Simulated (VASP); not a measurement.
# Si (Ibca) in VASP: a series of runs, part 2 of 2

VASP 6.6.1.

## 3. Single point, LDA (strain -0.0750 x Voigt [1, 1, 0, 0, 0, 0])

File INCAR:

```
SYSTEM = Si
PREC = Accurate ; ENCUT = 520
EDIFF = 1E-6 ; ISMEAR = 0
SIGMA = 0.15 ; LREAL = .False.
LASPH = .True. ; NELM = 80
ALGO = Normal ; ISIF = 2
LWAVE = .False. ; LCHARG = .False.
GGA = CA ; NBANDS = 26
```

File KPOINTS:

```
Automatic mesh
0
Gamma
  8 8 8
  0 0 0
```

File POSCAR:

```
Si
1.0
   -3.0374174526      3.0374174526      3.2836945433
    3.0374174526     -3.0374174526      3.2836945433
    3.0374174526      3.0374174526     -3.2836945433
Si
8
Direct
    0.2044837085      0.2044837085      0.2044837085
    0.5000000000      0.0000000000      0.2955162915
    0.2955162915      0.5000000000      0.0000000000
    0.0000000000      0.2955162915      0.5000000000
    0.7955162915      0.7955162915      0.7955162915
    0.5000000000      0.0000000000      0.7044837085
    0.7044837085      0.5000000000      0.0000000000
    0.0000000000      0.7044837085      0.5000000000
```

Potentials or basis: VASP PAW LDA potentials, release 64 (Si).

The run is started by

```bash
$ cat potpaw_LDA.64/Si/POTCAR > POTCAR
$ mpirun -np 1 vasp_std > vasp.out
```

OUTCAR:

```text
SYSTEM = Si
   PREC = Accurate
   ENCUT = 520
   EDIFF = 1E-6
   ISMEAR = 0
   LREAL = .False.
   LASPH = .True.
   NELM = 80
   ISIF = 2
   GGA = CA

 ion  position               nearest neighbor table
   1  0.204  0.204  0.204-   2 2.18   5 2.21   4 2.24   3 2.30
   2  0.500  0.000  0.296-   1 2.18   6 2.21   3 2.24   4 2.30
   3  0.296  0.500  0.000-   4 2.18   7 2.21   2 2.24   1 2.30
   4  0.000  0.296  0.500-   3 2.18   8 2.21   1 2.24   2 2.30
   5  0.796  0.796  0.796-   6 2.18   1 2.21   8 2.24   7 2.30
   6  0.500  0.000  0.704-   5 2.18   2 2.21   7 2.24   8 2.30
   7  0.704  0.500  0.000-   8 2.18   3 2.21   6 2.24   5 2.30
   8  0.000  0.704  0.500-   7 2.18   4 2.21   5 2.24   6 2.30

  LATTYP: Found a body centered tetragonal cell.
 ALAT       =     6.0748349052
 C/A-ratio  =     1.0810810811

  Lattice vectors:

 A1 = (  -3.0374174526,   3.0374174526,   3.2836945433)
 A2 = (   3.0374174526,  -3.0374174526,   3.2836945433)
 A3 = (   3.0374174526,   3.0374174526,  -3.2836945433)

Analysis of symmetry for initial positions (statically):
=====================================================================
 Subroutine PRICEL returns:
 Original cell was already a primitive cell.

 Routine SETGRP: Setting up the symmetry group for a
 body centered tetragonal supercell.

 Subroutine GETGRP returns: Found  8 space group operations
 (whereof  2 operations were pure point group operations)
 out of a pool of 16 trial point group operations.

The static configuration has the point symmetry S_2 .
 The point group associated with its full space group is D_2h.

Analysis of symmetry for dynamics (positions and initial velocities):
=====================================================================
 Subroutine PRICEL returns:
 Original cell was already a primitive cell.

[... 136 lines left out ...]
   EFERMI_NEDOS =   21; number of points for ismear=-14 and -15
   IALGO  =     38    algorithm
   IMIX   =      4    mixing-type and parameters
     AMIX     =   0.40;   BMIX     =  1.00
     AMIX_MAG =   1.60;   BMIX_MAG =  1.00
  volume/ion in A,a.u.               =      15.15       102.22
  Fermi-wavevector in a.u.,A,eV,Ry     =   1.050302  1.984783 15.009057  1.103135
  Thomas-Fermi vector in A             =   2.185300
   LORBIT       =      0    0 simple, 1 ext, 2 COOP (PROOUT), +10 PAW based schemes
   GGA     = CA    functional components
   LHFCALC =     F    Hartree Fock is set to
   AEXX    =    0.0000 exact exchange contribution
   IVDW    =     0    specifies the selected vdW correction
   LEPSILON=     F    determine dielectric tensor
   LRPA    =     F    only Hartree local field effects (RPA)
 non-spin polarized calculation
 Gauss-broadening in eV      SIGMA  =   0.15
  energy-cutoff  :      520.00
  volume of cell :      121.18
 maximum number of plane-waves:      3294
   NGX = 21   NGY = 21   NGZ = 21

 number of electron      32.0000001 magnetization

 Free energy of the ion-electron system (eV)
  ---------------------------------------------------
  ext. energy  EPLUGINS =         0.00000000
  ---------------------------------------------------
  free energy    TOTEN  =       -45.12925856 eV

  energy without entropy =      -45.11368732  energy(sigma->0) =      -45.12147294

 E-fermi :   9.1463     XC(G=0): -10.8439

 val. band max:        9.1184888700   @ k =   0.5000   0.5000   0.5000
 cond. band min:       9.1518803883   @ k =  -0.3750  -0.3750   0.2500
 fundamental gap:      0.0333915183
 Fermi energy:         9.1463203381

 k-point     1 :       0.0000    0.0000    0.0000
  band No.  band energies     occupation
      1      -4.8766      2.00000
      2       0.4916      2.00000
      3       0.5561      2.00000
      4       0.6456      2.00000
      5       1.2700      2.00000
      6       2.0067      2.00000
[... 685 lines left out ...]
     25      14.2683      0.00000
     26      14.5180      0.00000

 [... further k-points ...]
[... 5 lines left out ...]
  --------------------------------------------------------------------------------------
  -------------------------------------------------------------------------------------
  Total       20.8712025     21.3679824      9.7483938      0.0000000      0.0000000      0.0000000
  in kB      275.9474229    282.5155712    128.8878374      0.0000000      0.0000000      0.0000000
  external PRESSURE =     229.1169439 kB  Pullay stress =       0.0000000 kB

 VOLUME and BASIS-vectors are now :
 -----------------------------------------------------------------------------
  energy-cutoff  :      520.00
  volume of cell :      121.18
      direct lattice vectors                 reciprocal lattice vectors
    -3.037417453  3.037417453  3.283694543     0.000000000  0.164613527  0.152267513
     3.037417453 -3.037417453  3.283694543     0.164613527  0.000000000  0.152267513
     3.037417453  3.037417453 -3.283694543     0.164613527  0.164613527  0.000000000

 POSITION                                       TOTAL-FORCE (eV/Angst)
 -----------------------------------------------------------------------------------
      0.62110      0.62110      0.67146         0.834283     -0.317734      0.979573
     -0.62110      2.41632      0.67146        -0.834283      0.317734      0.979573
      0.62110     -0.62110      2.61223         0.834283      0.317734     -0.979573
      2.41632      0.62110     -0.67146        -0.834283     -0.317734     -0.979573
      2.41632      2.41632      2.61223        -0.834283      0.317734     -0.979573
      0.62110      3.65852     -0.67146         0.834283     -0.317734     -0.979573
     -0.62110      0.62110      3.95516        -0.834283     -0.317734      0.979573
      3.65852     -0.62110      0.67146         0.834283      0.317734      0.979573
 -----------------------------------------------------------------------------------
    total drift:                                0.000000      0.000000      0.000000

  FREE ENERGIE OF THE ION-ELECTRON SYSTEM (eV)
  ---------------------------------------------------
  free  energy   TOTEN  =       -45.1292585612 eV

  energy  without entropy=      -45.1136873166  energy(sigma->0) =      -45.12147294
```

Wall time 2.9 min (1 thread of Intel Xeon Platinum 8488C (Sapphire Rapids), shared host); peak memory 0.33 GiB.

Results:

* Free energy: -45.1293 eV
* Pressure: 22.9 GPa
* Largest force: 1.325 eV/Å
* Band gap on the k mesh: zero (bands 16 and 17 overlap by 0.63 eV)

Forces on the atoms (eV/Å):
```
Si   0.834 -0.318  0.980
Si  -0.834  0.318  0.980
Si   0.834  0.318 -0.980
Si  -0.834 -0.318 -0.980
Si  -0.834  0.318 -0.980
Si   0.834 -0.318 -0.980
Si  -0.834 -0.318  0.980
Si   0.834  0.318  0.980
```

Caveat: the cell differs from its parent crystal (strain -0.0750 x Voigt [1, 1, 0, 0, 0, 0]); the stress differs along the axes, from 13 to 28 GPa; semilocal functionals underestimate gaps, and a narrow one can read as zero; forces of over 1 eV/Å act on the atoms, so gaps and moduli don't describe the material at rest.

## 4. Single point, LDA (strain -0.0500 x Voigt [1, 1, 0, 0, 0, 0])

File INCAR:

```
SYSTEM = Si
PREC = Accurate
ENCUT = 520
EDIFF = 1E-7
ISMEAR = 0
SIGMA = 0.15
LREAL = .False.
LASPH = .True.
NELM = 60
ALGO = Normal
ISIF = 2
LWAVE = .False.
LCHARG = .True.
LELF = .True.
LVHAR = .True.
NBANDS = 26
```

KPOINTS is that of step 3.

Edit POSCAR of step 3 so:

```diff
@@ -2,5 +2,5 @@
 1.0
-   -3.0374174526      3.0374174526      3.2836945433
-    3.0374174526     -3.0374174526      3.2836945433
-    3.0374174526      3.0374174526     -3.2836945433
+   -3.1195098161      3.1195098161      3.2836945433
+    3.1195098161     -3.1195098161      3.2836945433
+    3.1195098161      3.1195098161     -3.2836945433
 Si
```

The run is started by

```bash
$ cat potpaw_LDA.64/Si/POTCAR > POTCAR
$ mpirun -np 1 vasp_std > vasp.out
```

It took 4.3 min on 1 thread of Intel Xeon Platinum 8488C (Sapphire Rapids), shared host; peak memory 0.34 GiB.

The run converged. Its results:

```yaml
Free_energy: -46.0452 eV
Pressure: 13.5 GPa
Largest_force: 0.757 eV/Å
Band_gap_on_the_k_mesh: zero (bands 16 and 17 overlap by 0.47 eV)
```

Forces on the atoms (eV/Å):
```
Si   0.488 -0.126  0.565
Si  -0.488  0.126  0.565
Si   0.488  0.126 -0.565
Si  -0.488 -0.126 -0.565
Si  -0.488  0.126 -0.565
Si   0.488 -0.126 -0.565
Si  -0.488 -0.126  0.565
Si   0.488  0.126  0.565
```

Stress tensor (GPa, compression positive):
```
16.60  0.00  0.00
 0.00 16.74  0.00
 0.00  0.00  7.29
```

Levels at points of the mesh, in eV from the Fermi level:
| k point | band 12 | band 13 | band 14 | band 15 | band 16 | band 17 | band 18 | band 19 | band 20 | band 21 |
| --- | --- | --- | --- | --- | --- | --- | --- | --- | --- | --- |
| (0.00, 0.00, 0.00) | -4.66 | -4.49 | -1.90 | -1.27 | -0.54 | 1.03 | 2.15 | 2.25 | 3.75 | 4.26 |
| (0.50, 0.00, 0.00) | -2.91 | -2.15 | -2.15 | -1.11 | -1.11 | 0.06 | 0.06 | 2.32 | 2.32 | 2.48 |
| (0.00, 0.50, 0.00) | -2.76 | -2.26 | -2.26 | -1.47 | -1.47 | 0.57 | 0.57 | 2.19 | 2.19 | 2.34 |
| (0.50, 0.50, 0.00) | -2.78 | -2.20 | -2.20 | -1.51 | -1.51 | 0.38 | 0.38 | 1.87 | 1.87 | 2.21 |
| (0.50, 0.50, 0.50) | -2.79 | -2.77 | -0.60 | 0.08 | 0.35 | 0.66 | 2.63 | 2.74 | 2.93 | 3.31 |

Caveat: the cell differs from its parent crystal (strain -0.0500 x Voigt [1, 1, 0, 0, 0, 0]); the stress differs along the axes, from 7 to 17 GPa; semilocal functionals underestimate gaps, and a narrow one can read as zero.

## 5. The runs side by side

| cell | gap on the mesh (eV) | pressure (GPa) | largest force (eV/Å) |
| --- | --- | --- | --- |
| a = 5.315 Å, angles 112.4, 112.4, 103.7°, 8 atoms | none | 34.5 | 2.06 |
| a = 5.407 Å, angles 111.6, 111.6, 105.2°, 8 atoms | none | 22.9 | 1.33 |
| a = 5.500 Å, angles 110.9, 110.9, 106.7°, 8 atoms | none | 13.5 | 0.76 |

Alike in all rows: task single point; level LDA; potentials or basis VASP PAW LDA potentials, release 64 (Si); no spin polarisation; k mesh 8 × 8 × 8; cutoff (eV) 520; smearing gaussian 0.15 eV.

Caveats: forces of over 1 eV/Å act on the atoms, so gaps and moduli don't describe the material at rest (at least some runs); semilocal functionals underestimate gaps, and a narrow one can read as zero (at least some runs); the stress differs along the axes, from 20 to 43 GPa (at least some runs); the stress differs along the axes, from 13 to 28 GPa (at least some runs); the stress differs along the axes, from 7 to 17 GPa (at least some runs).

Total energies depend on the potentials used, so only differences within one code and one set of settings carry meaning.

The gap in the log of VASP goes by the Fermi energy; the results here count the filled bands.